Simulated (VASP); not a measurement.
Here is a VASP 6.6.1 calculation.

The input INCAR:

```
SYSTEM = Si8Ni8O
ALGO = Normal
EDIFF = 1E-6
ENCUT = 520
GGA = PE
GGA_COMPAT = .False.
ISIF = 2
ISMEAR = 1
LASPH = .True.
LCHARG = .False.
LREAL = .False.
LWAVE = .False.
NBANDS = 73
NELM = 120
PREC = Accurate
SIGMA = 0.1
```

KPOINTS

```
k-points
0
Gamma
  4 4 4
  0 0 0
```

Contents of POSCAR:

```
Si8Ni8O
1.0
    0.0000000000      3.3970617500      5.5985038700
    5.1384089300      0.0000000000      5.5985038700
    5.1384089300      3.3970617500      0.0000000000
Si Ni O
8 8 1
Direct
    0.2095440662      0.3402471051      0.4687918516
    0.7533970063      0.8352025922      0.9838955231
    0.2914299045      0.1553133787      0.0418163192
    0.7471899254      0.6608012420      0.5251613941
    0.1391697263      0.7741174873      0.5709045018
    0.6882338842      0.2328843502      0.0672869715
    0.3608482833      0.7221657042      0.9386762249
    0.8121294921      0.2624843940      0.4406357837
    0.2145632974      0.4865241879      0.0262966163
    0.6932021578      0.9885517926      0.5292012913
    0.2864616857      0.0092785761      0.4834474865
    0.8063946019      0.5078806350      0.9796500586
    0.0295874800      0.7744101781      0.2396066258
    0.4235521879      0.3530704779      0.6531485815
    0.4708138242      0.7213289617      0.2701020570
    1.0767000800      0.1426517609      0.8585608849
    0.7521938449      0.2462836287      0.7530054645
```

Potentials or basis: VASP PAW PBE potentials, release 64 (Si, Ni, O).

Launch:

```console
$ cat potpaw_PBE.64/Si/POTCAR potpaw_PBE.64/Ni/POTCAR potpaw_PBE.64/O/POTCAR > POTCAR
$ mpirun -np 1 vasp_std > vasp.out
```

(1) What does it give for the band gap on the k mesh?

(2) Estimate the largest force.

(3) Predict the pressure.

Results:

(1) zero (bands 59 and 60 overlap by 0.40 eV).

(2) 0.058 eV/Å.

(3) 10.9 GPa.

Caveat: the run has no spin polarisation.

Time and hardware: the PBE single point behind this (17 atoms in its input) took 37 min (wall time) on one MPI rank of Intel Xeon 8259CL. The host was shared, so the time is rough.
